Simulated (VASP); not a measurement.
# Nb2Te5 (Cmmm) in VASP: single point with PBE

Aim: the single point of Nb2Te5 with PBE.

Everything below comes from runs of VASP 6.6.1. Logs are shortened: lines on timing, memory, paths and dates and some standing lists are left out, and cuts for length are marked.

**1. The cell of the first run**

Symmetry: Cmmm, No. 65, orthorhombic system. The conventional cell has a = 5.831 Å, b = 7.471 Å, c = 9.596 Å, α = 90.00°, β = 90.00°, γ = 90.00°. Within 3.8 Å of Nb (site symmetry mmm) lie 4 Te at 2.88 Å and 4 Nb at 2.92 to 3.74 Å. Nb (site symmetry mmm) has 4 Te at 2.82 Å and 4 Nb at 2.92 to 3.74 Å within 3.8 Å. Te (site symmetry m) has 2 Nb at 2.82 to 2.88 Å and 5 Te at 2.92 to 3.82 Å within 3.9 Å. Within 4.2 Å of Te (site symmetry mmm) lie 4 Te at 3.22 Å.

The cell was generated, and may not be a known phase.

**2. Single point, PBE**

INCAR

```
ALGO = Normal ; EDIFF = 1E-6
ENCUT = 500 ; GGA = PE
GGA_COMPAT = False ; ISIF = 2
ISMEAR = 0 ; LASPH = True
LCHARG = True ; LELF = True
LREAL = False ; LVHAR = True
LWAVE = False ; NBANDS = 37
NELM = 120 ; PREC = Accurate
SIGMA = 0.2
```

KPOINTS

```
k-points
0
Gamma
  4 4 2
```

POSCAR

```
Nb2Te5
1.0
    3.7355940846     -2.9157376950      0.0000000000
    3.7355940846      2.9157376950      0.0000000000
    0.0000000000      0.0000000000      9.5963600683
Nb Te
2 5
Direct
    0.0000000000      0.0000000000      0.0000000000
    0.5000000000      0.5000000000      0.0000000000
    0.7443871065      0.7443871065      0.7759689347
    0.2556128935      0.2556128935      0.7759689347
    0.7443871065      0.7443871065      0.2240310653
    0.2556128935      0.2556128935      0.2240310653
    0.5000000000      0.5000000000      0.5000000000
```

Potentials or basis: VASP PAW PBE potentials, release 64 (Nb_sv, Te).

Launch:

```sh
$ cat potpaw_PBE.64/Nb_sv/POTCAR potpaw_PBE.64/Te/POTCAR > POTCAR
$ mpirun -np 1 vasp_std > vasp.out
```

OUTCAR:

```text
EDIFF = 1E-6
   ENCUT = 500
   GGA = PE
   ISIF = 2
   ISMEAR = 0
   LASPH = True
   LREAL = False
   NELM = 120
   PREC = Accurate

 ion  position               nearest neighbor table
   1  0.000  0.000  0.000-   3 2.88   4 2.88   5 2.88   6 2.88   2 2.92   2 2.92
   2  0.500  0.500  0.000-   3 2.82   4 2.82   5 2.82   6 2.82   1 2.92   1 2.92
   3  0.744  0.744  0.776-   2 2.82   1 2.88   4 2.92   4 2.92   7 3.22   4 3.65
   4  0.256  0.256  0.776-   2 2.82   1 2.88   3 2.92   3 2.92   7 3.22   3 3.65
   5  0.744  0.744  0.224-   2 2.82   1 2.88   6 2.92   6 2.92   7 3.22   6 3.65
   6  0.256  0.256  0.224-   2 2.82   1 2.88   5 2.92   5 2.92   7 3.22   5 3.65
   7  0.500  0.500  0.500-   3 3.22   4 3.22   5 3.22   6 3.22

  LATTYP: Found a base centered orthorhombic cell.
 ALAT       =     5.8314753900
 B/A-ratio  =     1.2811831774
 C/A-ratio  =     1.6456144331

  Lattice vectors:

 A1 = (  -3.7355940846,  -2.9157376950,   0.0000000000)
 A2 = (   3.7355940846,  -2.9157376950,   0.0000000000)
 A3 = (   0.0000000000,   0.0000000000,   9.5963600683)

Analysis of symmetry for initial positions (statically):
=====================================================================
 Subroutine PRICEL returns:
 Original cell was already a primitive cell.

 Routine SETGRP: Setting up the symmetry group for a
 base centered orthorhombic supercell.

 Subroutine GETGRP returns: Found  8 space group operations
 (whereof  8 operations were pure point group operations)
 out of a pool of  8 trial point group operations.

The static configuration has the point symmetry D_2h.

Analysis of symmetry for dynamics (positions and initial velocities):
=====================================================================
 Subroutine PRICEL returns:
 Original cell was already a primitive cell.

 Routine SETGRP: Setting up the symmetry group for a
 base centered orthorhombic supercell.

 Subroutine GETGRP returns: Found  8 space group operations
 (whereof  8 operations were pure point group operations)
 out of a pool of  8 trial point group operations.

The dynamic configuration has the point symmetry D_2h.

 Subroutine INISYM returns: Found  8 space group operations
 (whereof  8 operations are pure point group operations),
 and found     1 'primitive' translations

----------------------------------------------------------------------------------------

                                     Primitive cell

  volume of cell :     209.0473

  direct lattice vectors                    reciprocal lattice vectors
     3.735594085 -2.915737695  0.000000000     0.133847519 -0.171483190  0.000000000
     3.735594085  2.915737695  0.000000000     0.133847519  0.171483190  0.000000000
     0.000000000  0.000000000  9.596360068     0.000000000  0.000000000  0.104206177

  length of vectors
     4.738796205  4.738796205  9.596360068     0.217535383  0.217535383  0.104206177

  position of ions in fractional coordinates (direct lattice)
     0.000000000  0.000000000  0.000000000
     0.500000000  0.500000000  0.000000000
     0.744387106  0.744387106  0.775968935
     0.255612894  0.255612894  0.775968935
     0.744387106  0.744387106  0.224031065
     0.255612894  0.255612894  0.224031065
     0.500000000  0.500000000  0.500000000

  ion indices of the primitive-cell ions
   primitive index   ion index
                 1           1
                 2           2
                 3           3
                 4           4
                 5           5
                 6           6
                 7           7

----------------------------------------------------------------------------------------

 KPOINTS: k-points

Automatic generation of k-mesh.
 Grid dimensions read from file:
 generate k-points for:    4    4    2

 Generating k-lattice:

  Cartesian coordinates                     Fractional coordinates (reciprocal lattice)
     0.033461880 -0.042870797  0.000000000     0.250000000  0.000000000  0.000000000
     0.033461880  0.042870797  0.000000000     0.000000000  0.250000000  0.000000000
     0.000000000  0.000000000  0.052103089     0.000000000  0.000000000  0.500000000

  Length of vectors
     0.054383846  0.054383846  0.052103089

  Shift w.r.t. Gamma in fractional coordinates (k-lattice)
     0.000000000  0.000000000  0.000000000

 Subroutine IBZKPT returns following result:
 ===========================================

 Found     14 irreducible k-points:

 Following reciprocal coordinates:
            Coordinates               Weight
  0.000000  0.000000  0.000000      1.000000
  0.250000  0.000000  0.000000      4.000000
  0.500000  0.000000  0.000000      2.000000
  0.250000  0.250000  0.000000      2.000000
  0.500000  0.250000  0.000000      4.000000
 -0.250000  0.250000  0.000000      2.000000
  0.500000  0.500000  0.000000      1.000000
  0.000000  0.000000  0.500000      1.000000
  0.250000  0.000000  0.500000      4.000000
  0.500000  0.000000  0.500000      2.000000
  0.250000  0.250000  0.500000      2.000000
  0.500000  0.250000  0.500000      4.000000
 -0.250000  0.250000  0.500000      2.000000
  0.500000  0.500000  0.500000      1.000000
   k-points           NKPTS =     14   k-points in BZ     NKDIM =     14   number of bands    NBANDS=     37
   number of dos      NEDOS =    301   number of ions     NIONS =      7
   total plane-waves  NPLWV =  90720
   dimension x,y,z NGX =    36 NGY =   36 NGZ =   70
   dimension x,y,z NGXF=    72 NGYF=   72 NGZF=  140
   ions per type =               2   5
   NGX,Y,Z   is equivalent  to a cutoff of  12.63, 12.63, 12.13 a.u.
   NGXF,Y,Z  is equivalent  to a cutoff of  25.26, 25.26, 24.25 a.u.
 SYSTEM =  unknown system
   PREC   = accura    normal or accurate (medium, high low for compatibility)
   ISTART =      0    job   : 0-new  1-cont  2-samecut
   ICHARG =      2    charge: 1-file 2-atom 10-const
   ISPIN  =      1    spin polarized calculation?
   LNONCOLLINEAR =      F non collinear calculations
   LSORBIT =      F    spin-orbit coupling
   LASPH  =      T    aspherical Exc in radial PAW
   ENCUT  =  500.0 eV  36.75 Ry    6.06 a.u.   8.64  8.64 17.50*2*pi/ulx,y,z
   NELM   =    120;   NELMIN=  2; NELMDL= -5     # of ELM steps
   EDIFF  = 0.1E-05   stopping-criterion for ELM
   LREAL  =      F    real-space projection
   EDIFFG = 0.1E-04   stopping-criterion for IOM
   NSW    =      0    number of steps for IOM
   IBRION =     -1    ionic relax: 0-MD 1-quasi-New 2-CG
   NFREE  =      0    steps in history (QN), initial steepest desc. (CG)
   ISIF   =      2    stress and relaxation
   ISYM   =      2    0-nonsym 1-usesym 2-fastsym
   POTIM  = 0.5000    time-step for ionic-motion
   TEBEG  =    0.0;   TEEND  =   0.0 temperature during run
   PSTRESS=    0.0 pullay stress
   NELECT =      56.0000    total number of electrons
   NUPDOWN=      -1.0000    fix difference up-down
   EMIN   =  10.00;   EMAX   =-10.00  energy-range for DOS
   EFERMI =   0.00;   METHOD = LEGACY
   ISMEAR =     0;   SIGMA  =   0.20  broadening in eV -4-tet -1-fermi 0-gaus
   EFERMI_NEDOS =   21; number of points for ismear=-14 and -15
   IALGO  =     38    algorithm
   IMIX   =      4    mixing-type and parameters
     AMIX     =   0.40;   BMIX     =  1.00
     AMIX_MAG =   1.60;   BMIX_MAG =  1.00
  volume/ion in A,a.u.               =      29.86       201.53
  Fermi-wavevector in a.u.,A,eV,Ry     =   1.055332  1.994289 15.153170  1.113727
  Thomas-Fermi vector in A             =   2.190527
   LORBIT       =      0    0 simple, 1 ext, 2 COOP (PROOUT), +10 PAW based schemes
   GGA     = PE    functional components
   LHFCALC =     F    Hartree Fock is set to
   AEXX    =    0.0000 exact exchange contribution
   IVDW    =     0    specifies the selected vdW correction
   LEPSILON=     F    determine dielectric tensor
   LRPA    =     F    only Hartree local field effects (RPA)
 non-spin polarized calculation
 Gauss-broadening in eV      SIGMA  =   0.20
  energy-cutoff  :      500.00
  volume of cell :      209.05
 maximum number of plane-waves:      5361
 NGX is ok and might be reduce to    36

 number of electron      55.9999993 magnetization

 Free energy of the ion-electron system (eV)
  ---------------------------------------------------
  ext. energy  EPLUGINS =         0.00000000
  ---------------------------------------------------
  free energy    TOTEN  =       -34.93701198 eV

  energy without entropy =      -34.83544976  energy(sigma->0) =      -34.88623087

 E-fermi :   6.6586     XC(G=0):  -9.5622

 val. band max:        6.6505295555   @ k =  -0.2500   0.2500   0.5000
 cond. band min:       6.6823638470   @ k =  -0.2500   0.2500   0.5000
 fundamental gap:      0.0318342915
 Fermi energy:         6.6585546079

 k-point     1 :       0.0000    0.0000    0.0000
  band No.  band energies     occupation
      1     -48.5654      2.00000
      2     -48.3291      2.00000
      3     -24.8097      2.00000
      4     -24.7225      2.00000
      5     -24.6491      2.00000
      6     -24.4638      2.00000
[... 29 lines left out ...]
     36       9.7050      0.00000
     37      10.3944      0.00000

 k-point     2 :       0.2500    0.0000    0.0000
  band No.  band energies     occupation
      1     -48.5615      2.00000
      2     -48.3330      2.00000
      3     -24.7178      2.00000
      4     -24.7100      2.00000
      5     -24.6504      2.00000
      6     -24.4652      2.00000
[... 29 lines left out ...]
     36       9.2979      0.00000
     37       9.8343      0.00000
[... 438 lines left out ...]
     36       8.6258      0.00000
     37       9.6112      0.00000

 k-point    14 :       0.5000    0.5000    0.5000
  band No.  band energies     occupation
      1     -48.5639      2.00000
      2     -48.3303      2.00000
      3     -24.8179      2.00000
      4     -24.7167      2.00000
      5     -24.6839      2.00000
      6     -24.4389      2.00000
[... 29 lines left out ...]
     36      10.6049      0.00000
     37      10.6639      0.00000

------------------------ aborting loop because EDIFF is reached ----------------------------------------

  FORCE on cell =-STRESS in cart. coord.  units (eV):
  Direction    XX          YY          ZZ          XY          YZ          ZX
  --------------------------------------------------------------------------------------
  -------------------------------------------------------------------------------------
  Total       -0.1696015      0.0295306     -0.0283999      0.0000000      0.0000000      0.0000000
  in kB       -1.2998568      0.2263281     -0.2176617      0.0000000      0.0000000      0.0000000
  external PRESSURE =      -0.4303968 kB  Pullay stress =       0.0000000 kB

 VOLUME and BASIS-vectors are now :
 -----------------------------------------------------------------------------
  energy-cutoff  :      500.00
  volume of cell :      209.05
      direct lattice vectors                 reciprocal lattice vectors
     3.735594085 -2.915737695  0.000000000     0.133847519 -0.171483190  0.000000000
     3.735594085  2.915737695  0.000000000     0.133847519  0.171483190  0.000000000
     0.000000000  0.000000000  9.596360068     0.000000000  0.000000000  0.104206177

 POSITION                                       TOTAL-FORCE (eV/Angst)
 -----------------------------------------------------------------------------------
      0.00000      0.00000      0.00000        -0.000000      0.000000      0.000000
      3.73559      0.00000      0.00000        -0.000000     -0.000000      0.000000
      5.56146      0.00000      7.44648        -0.013493      0.000000     -0.013006
      1.90973      0.00000      7.44648         0.013493      0.000000     -0.013006
      5.56146      0.00000      2.14988        -0.013493      0.000000      0.013006
      1.90973      0.00000      2.14988         0.013493      0.000000      0.013006
      3.73559      0.00000      4.79818        -0.000000      0.000000      0.000000
 -----------------------------------------------------------------------------------
    total drift:                                0.000000      0.000000     -0.000000

  FREE ENERGIE OF THE ION-ELECTRON SYSTEM (eV)
  ---------------------------------------------------
  free  energy   TOTEN  =       -34.9370119842 eV

  energy  without entropy=      -34.8354497609  energy(sigma->0) =      -34.88623087
```

It took 2.9 min on 1 thread of Intel Xeon (Emerald Rapids), shared host; peak memory 0.34 GiB.

What came out:

```
Free energy            : -34.9370 eV
Pressure               : 0.0 GPa
Largest force          : 0.019 eV/Å
Band gap on the k mesh : zero (bands 28 and 29 overlap by 0.33 eV)
```

Forces on the atoms (eV/Å):
```
Nb   0.000  0.000  0.000
Nb   0.000  0.000  0.000
Te  -0.013  0.000 -0.013
Te   0.013  0.000 -0.013
Te  -0.013  0.000  0.013
Te   0.013  0.000  0.013
Te   0.000  0.000  0.000
```

Stress tensor (GPa, compression positive):
```
-0.13  0.00  0.00
 0.00  0.02  0.00
 0.00  0.00 -0.02
```

Caveat: spin-orbit coupling is left out, which moves the levels of the heavy elements.

The gap in the log of VASP goes by the Fermi energy; the results here count the filled bands.